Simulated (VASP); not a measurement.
# Cd5HgO6 (P-3m1) in VASP: single point with PBE

Aim: the single point of Cd5HgO6 with PBE.

Program: VASP 6.6.1. These are calculated values, not measurements. Logs are shortened: lines on timing, memory, paths and dates and some standing lists are left out, and cuts for length are marked.

### 1 The cell of the first run

Symmetry: P-3m1, No. 164, trigonal system. The conventional cell has a = 3.387 Å, b = 3.387 Å, c = 16.644 Å, α = 90.00°, β = 90.00°, γ = 120.00°. Cd (site symmetry 3m) has 6 O at 2.37 to 2.39 Å within 3.1 Å. Cd (site symmetry 3m) has 6 O at 2.39 Å within 3.2 Å. Within 3.2 Å of Cd (site symmetry -3m) lie 6 O at 2.39 Å. Hg (site symmetry -3m) has 6 O at 2.47 Å within 3.3 Å. Within 3.1 Å of O (site symmetry 3m) lie 3 Cd at 2.37 Å and 3 Hg at 2.47 Å. Within 3.2 Å of O (site symmetry 3m) lie 6 Cd at 2.39 Å. Within 3.2 Å of O (site symmetry 3m) lie 6 Cd at 2.39 Å.

### 2 Single point, PBE

File INCAR:

```
PREC     = Accurate       # precision mode
ENCUT    = 520            # plane-wave cutoff, eV
EDIFF    = 1E-6           # SCF threshold, eV
ISMEAR   = 0              # smearing method
SIGMA    = 0.1            # smearing width, eV
LREAL    = F              # projectors in reciprocal space
LASPH    = T              # aspherical terms in the spheres
NELM     = 60             # most SCF steps
ALGO     = Normal         # electronic algorithm
ISIF     = 2              # what is computed and relaxed
LWAVE    = F              # write WAVECAR
LCHARG   = F              # write CHGCAR
GGA      = PE             # functional
NBANDS   = 66             # bands
```

File KPOINTS:

```
regular mesh
0
Gamma
  12 12 4
```

File POSCAR:

```
Cd5HgO6
1.0
    3.3865891042      0.0000000289      0.0000000000
   -1.6932945771      2.9328721820      0.0000000000
    0.0000000000      0.0000000000     16.6440321000
Cd Hg O
5 1 6
Direct
    0.6666666667      0.3333333333      0.6705630000
    0.3333333333      0.6666666667      0.3294370000
    0.6666666667      0.3333333333      0.1646750000
    0.0000000000      0.0000000000      0.0000000000
    0.3333333333      0.6666666667      0.8353250000
    0.0000000000      0.0000000000      0.5000000000
    0.3333333333      0.6666666667      0.5902910000
    0.6666666667      0.3333333333      0.4097090000
    0.0000000000      0.0000000000      0.2469240000
    0.3333333333      0.6666666667      0.0823120000
    0.6666666667      0.3333333333      0.9176880000
    0.0000000000      0.0000000000      0.7530760000
```

Potentials or basis: VASP PAW PBE potentials, release 64 (Cd, Hg, O).

On the command line:

```sh
$ cat potpaw_PBE.64/Cd/POTCAR potpaw_PBE.64/Hg/POTCAR potpaw_PBE.64/O/POTCAR > POTCAR
$ mpirun -np 1 vasp_std > vasp.out
```

OUTCAR:

```text
PREC = Accurate
   ENCUT = 520
   EDIFF = 1E-6
   ISMEAR = 0
   LREAL = F
   LASPH = T
   NELM = 60
   ISIF = 2
   GGA = PE

 ion  position               nearest neighbor table
   1  0.667  0.333  0.671-   7 2.37   7 2.37   7 2.37  12 2.39  12 2.39  12 2.39   5 3.37   5 3.37
                             5 3.37   6 3.45   6 3.45   6 3.45
   2  0.333  0.667  0.329-   8 2.37   8 2.37   8 2.37   9 2.39   9 2.39   9 2.39   3 3.37   3 3.37
                             3 3.37   6 3.45   6 3.45   6 3.45
   3  0.667  0.333  0.165-   9 2.39   9 2.39   9 2.39  10 2.39  10 2.39  10 2.39   4 3.37   4 3.37
                             4 3.37   2 3.37   2 3.37   2 3.37
   4  0.000  0.000  0.000-  10 2.39  11 2.39  11 2.39  10 2.39  11 2.39  10 2.39   3 3.37   5 3.37
                             5 3.37   3 3.37   3 3.37   5 3.37
   5  0.333  0.667  0.835-  12 2.39  12 2.39  12 2.39  11 2.39  11 2.39  11 2.39   4 3.37   4 3.37
                             4 3.37   1 3.37   1 3.37   1 3.37
   6  0.000  0.000  0.500-   7 2.47   8 2.47   8 2.47   7 2.47   8 2.47   7 2.47   1 3.45   2 3.45
                             2 3.45   1 3.45   1 3.45   2 3.45
   7  0.333  0.667  0.590-   1 2.37   1 2.37   1 2.37   6 2.47   6 2.47   6 2.47
   8  0.667  0.333  0.410-   2 2.37   2 2.37   2 2.37   6 2.47   6 2.47   6 2.47
   9  0.000  0.000  0.247-   3 2.39   3 2.39   3 2.39   2 2.39   2 2.39   2 2.39
  10  0.333  0.667  0.082-   4 2.39   4 2.39   4 2.39   3 2.39   3 2.39   3 2.39
  11  0.667  0.333  0.918-   4 2.39   4 2.39   4 2.39   5 2.39   5 2.39   5 2.39
  12  0.000  0.000  0.753-   5 2.39   5 2.39   5 2.39   1 2.39   1 2.39   1 2.39

  LATTYP: Found a hexagonal cell.
 ALAT       =     3.3865891042
 C/A-ratio  =     4.9146889652

  Lattice vectors:

 A1 = (   3.3865891042,   0.0000000289,   0.0000000000)
 A2 = (  -1.6932945771,   2.9328721820,   0.0000000000)
 A3 = (   0.0000000000,   0.0000000000,  16.6440321000)

Analysis of symmetry for initial positions (statically):
=====================================================================
 Subroutine PRICEL returns:
 Original cell was already a primitive cell.

 Routine SETGRP: Setting up the symmetry group for a
 hexagonal supercell.

 Subroutine GETGRP returns: Found 12 space group operations
 (whereof 12 operations were pure point group operations)
 out of a pool of 24 trial point group operations.

The static configuration has the point symmetry D_3d.

Analysis of symmetry for dynamics (positions and initial velocities):
=====================================================================
 Subroutine PRICEL returns:
 Original cell was already a primitive cell.

 Routine SETGRP: Setting up the symmetry group for a
 hexagonal supercell.

 Subroutine GETGRP returns: Found 12 space group operations
 (whereof 12 operations were pure point group operations)
 out of a pool of 24 trial point group operations.

The dynamic configuration has the point symmetry D_3d.

 Subroutine INISYM returns: Found 12 space group operations
 (whereof 12 operations are pure point group operations),
 and found     1 'primitive' translations

----------------------------------------------------------------------------------------

                                     Primitive cell

  volume of cell :     165.3157

  direct lattice vectors                    reciprocal lattice vectors
     3.386589104  0.000000029  0.000000000     0.295282352  0.170481349  0.000000000
    -1.693294577  2.932872182  0.000000000    -0.000000003  0.340962692  0.000000000
     0.000000000  0.000000000 16.644032100     0.000000000  0.000000000  0.060081595

  length of vectors
     3.386589104  3.386589104 16.644032100     0.340962692  0.340962692  0.060081595

  position of ions in fractional coordinates (direct lattice)
     0.666666667  0.333333333  0.670563000
     0.333333333  0.666666667  0.329437000
     0.666666667  0.333333333  0.164675000
     0.000000000  0.000000000  0.000000000
     0.333333333  0.666666667  0.835325000
     0.000000000  0.000000000  0.500000000
     0.333333333  0.666666667  0.590291000
     0.666666667  0.333333333  0.409709000
     0.000000000  0.000000000  0.246924000
     0.333333333  0.666666667  0.082312000
     0.666666667  0.333333333  0.917688000
     0.000000000  0.000000000  0.753076000

  ion indices of the primitive-cell ions
   primitive index   ion index
                 1           1
                 2           2
                 3           3
                 4           4
                 5           5
                 6           6
                 7           7
                 8           8
                 9           9
                10          10
                11          11
                12          12

----------------------------------------------------------------------------------------

 KPOINTS: regular mesh

Automatic generation of k-mesh.
 Grid dimensions read from file:
 generate k-points for:   12   12    4

 Generating k-lattice:

  Cartesian coordinates                     Fractional coordinates (reciprocal lattice)
     0.024606863  0.014206779  0.000000000     0.083333333  0.000000000  0.000000000
    -0.000000000  0.028413558  0.000000000     0.000000000  0.083333333  0.000000000
     0.000000000  0.000000000  0.015020399     0.000000000  0.000000000  0.250000000

  Length of vectors
     0.028413558  0.028413558  0.015020399

  Shift w.r.t. Gamma in fractional coordinates (k-lattice)
     0.000000000  0.000000000  0.000000000

 Subroutine IBZKPT returns following result:
 ===========================================

 Found     69 irreducible k-points:

 Following reciprocal coordinates:
            Coordinates               Weight
  0.000000  0.000000  0.000000      1.000000
  0.083333  0.000000  0.000000      6.000000
  0.166667  0.000000  0.000000      6.000000
  0.250000  0.000000  0.000000      6.000000
  0.333333  0.000000  0.000000      6.000000
  0.416667  0.000000  0.000000      6.000000
[... 16 lines left out ...]
  0.166667  0.000000  0.250000      6.000000
  0.000000  0.166667  0.250000      6.000000
 [... further k-points ...]
   k-points           NKPTS =     69   k-points in BZ     NKDIM =     69   number of bands    NBANDS=     66
   number of dos      NEDOS =    301   number of ions     NIONS =     12
   total plane-waves  NPLWV =  98784
   dimension x,y,z NGX =    28 NGY =   28 NGZ =  126
   dimension x,y,z NGXF=    56 NGYF=   56 NGZF=  252
   ions per type =               5   1   6
   NGX,Y,Z   is equivalent  to a cutoff of  13.75, 13.75, 12.59 a.u.
   NGXF,Y,Z  is equivalent  to a cutoff of  27.49, 27.49, 25.17 a.u.
 SYSTEM =  unknown system
   PREC   = accura    normal or accurate (medium, high low for compatibility)
   ISTART =      0    job   : 0-new  1-cont  2-samecut
   ICHARG =      2    charge: 1-file 2-atom 10-const
   ISPIN  =      1    spin polarized calculation?
   LNONCOLLINEAR =      F non collinear calculations
   LSORBIT =      F    spin-orbit coupling
   LASPH  =      T    aspherical Exc in radial PAW
   ENCUT  =  520.0 eV  38.22 Ry    6.18 a.u.   6.30  6.30 30.95*2*pi/ulx,y,z
   NELM   =     60;   NELMIN=  2; NELMDL= -5     # of ELM steps
   EDIFF  = 0.1E-05   stopping-criterion for ELM
   LREAL  =      F    real-space projection
   EDIFFG = 0.1E-04   stopping-criterion for IOM
   NSW    =      0    number of steps for IOM
   IBRION =     -1    ionic relax: 0-MD 1-quasi-New 2-CG
   NFREE  =      0    steps in history (QN), initial steepest desc. (CG)
   ISIF   =      2    stress and relaxation
   ISYM   =      2    0-nonsym 1-usesym 2-fastsym
   POTIM  = 0.5000    time-step for ionic-motion
   TEBEG  =    0.0;   TEEND  =   0.0 temperature during run
   PSTRESS=    0.0 pullay stress
   NELECT =     108.0000    total number of electrons
   NUPDOWN=      -1.0000    fix difference up-down
   EMIN   =  10.00;   EMAX   =-10.00  energy-range for DOS
   EFERMI =   0.00;   METHOD = LEGACY
   ISMEAR =     0;   SIGMA  =   0.10  broadening in eV -4-tet -1-fermi 0-gaus
   EFERMI_NEDOS =   21; number of points for ismear=-14 and -15
   IALGO  =     38    algorithm
   IMIX   =      4    mixing-type and parameters
     AMIX     =   0.40;   BMIX     =  1.00
     AMIX_MAG =   1.60;   BMIX_MAG =  1.00
  volume/ion in A,a.u.               =      13.78        92.97
  Fermi-wavevector in a.u.,A,eV,Ry     =   1.420511  2.684377 27.454547  2.017852
  Thomas-Fermi vector in A             =   2.541419
   LORBIT       =      0    0 simple, 1 ext, 2 COOP (PROOUT), +10 PAW based schemes
   GGA     = PE    functional components
   LHFCALC =     F    Hartree Fock is set to
   AEXX    =    0.0000 exact exchange contribution
   IVDW    =     0    specifies the selected vdW correction
   LEPSILON=     F    determine dielectric tensor
   LRPA    =     F    only Hartree local field effects (RPA)
 non-spin polarized calculation
 Gauss-broadening in eV      SIGMA  =   0.10
  energy-cutoff  :      520.00
  volume of cell :      165.32
 maximum number of plane-waves:      4482
 NGX is ok and might be reduce to    28
   NGX = 13   NGY = 13   NGZ = 61

 number of electron     108.0000006 magnetization

 Free energy of the ion-electron system (eV)
  ---------------------------------------------------
  ext. energy  EPLUGINS =         0.00000000
  ---------------------------------------------------
  free energy    TOTEN  =       -43.98079038 eV

  energy without entropy =      -43.97357561  energy(sigma->0) =      -43.97718300

 E-fermi :   1.7716     XC(G=0): -11.4202

 val. band max:        1.7271278369   @ k =   0.5000   0.0000   0.0000
 cond. band min:       1.7795786649   @ k =   0.0833   0.0000   0.2500
 fundamental gap:      0.0524508280
 Fermi energy:         1.7715851051

 k-point     1 :       0.0000    0.0000    0.0000
  band No.  band energies     occupation
      1     -15.4219      2.00000
      2     -15.2518      2.00000
      3     -15.2463      2.00000
      4     -14.9395      2.00000
      5     -14.8594      2.00000
      6     -14.6911      2.00000
[... 1645 lines left out ...]
     65      12.0326      0.00000
     66      12.2203      0.00000

 [... further k-points ...]
[... 5 lines left out ...]
  --------------------------------------------------------------------------------------
  -------------------------------------------------------------------------------------
  Total        1.1804418      1.1804418      1.1564956      0.0000000     -0.0000000      0.0000000
  in kB       11.4403934     11.4403934     11.2083161      0.0000000     -0.0000000      0.0000000
  external PRESSURE =      11.3630343 kB  Pullay stress =       0.0000000 kB

 VOLUME and BASIS-vectors are now :
 -----------------------------------------------------------------------------
  energy-cutoff  :      520.00
  volume of cell :      165.32
      direct lattice vectors                 reciprocal lattice vectors
     3.386589104  0.000000029  0.000000000     0.295282352  0.170481349  0.000000000
    -1.693294577  2.932872182  0.000000000    -0.000000003  0.340962692  0.000000000
     0.000000000  0.000000000 16.644032100     0.000000000  0.000000000  0.060081595

 POSITION                                       TOTAL-FORCE (eV/Angst)
 -----------------------------------------------------------------------------------
      1.69329      0.97762     11.16087        -0.000000      0.000000     -0.000375
     -0.00000      1.95525      5.48316        -0.000000     -0.000000      0.000375
      1.69329      0.97762      2.74086         0.000000      0.000000      0.002643
      0.00000      0.00000      0.00000         0.000000     -0.000000      0.000000
     -0.00000      1.95525     13.90318        -0.000000     -0.000000     -0.002643
      0.00000      0.00000      8.32202         0.000000     -0.000000      0.000000
     -0.00000      1.95525      9.82482         0.000000      0.000000     -0.007376
      1.69329      0.97762      6.81921        -0.000000     -0.000000      0.007376
      0.00000      0.00000      4.10981         0.000000      0.000000     -0.005845
     -0.00000      1.95525      1.37000         0.000000      0.000000     -0.000871
      1.69329      0.97762     15.27403        -0.000000     -0.000000      0.000871
      0.00000      0.00000     12.53422         0.000000     -0.000000      0.005845
 -----------------------------------------------------------------------------------
    total drift:                                0.000000     -0.000000      0.000000

  FREE ENERGIE OF THE ION-ELECTRON SYSTEM (eV)
  ---------------------------------------------------
  free  energy   TOTEN  =       -43.9807903792 eV

  energy  without entropy=      -43.9735756118  energy(sigma->0) =      -43.97718300
```

Wall time 15 min (1 thread of Intel Xeon Platinum 8488C (Sapphire Rapids), shared host); peak memory 0.7 GiB.

Results:

* Free energy: -43.9808 eV
* Pressure: 1.1 GPa
* Largest force: 0.007 eV/Å
* Band gap on the k mesh: zero (band 54 reaches 1.73 eV, above the bottom of band 55 at 1.66 eV)

Forces on the atoms (eV/Å):
```
Cd   0.000  0.000  0.000
Cd   0.000  0.000  0.000
Cd   0.000  0.000  0.003
Cd   0.000  0.000  0.000
Cd   0.000  0.000 -0.003
Hg   0.000  0.000  0.000
O    0.000  0.000 -0.007
O    0.000  0.000  0.007
O    0.000  0.000 -0.006
O    0.000  0.000 -0.001
O    0.000  0.000  0.001
O    0.000  0.000  0.006
```

Caveat: spin-orbit coupling is left out, which moves the levels of the heavy elements.
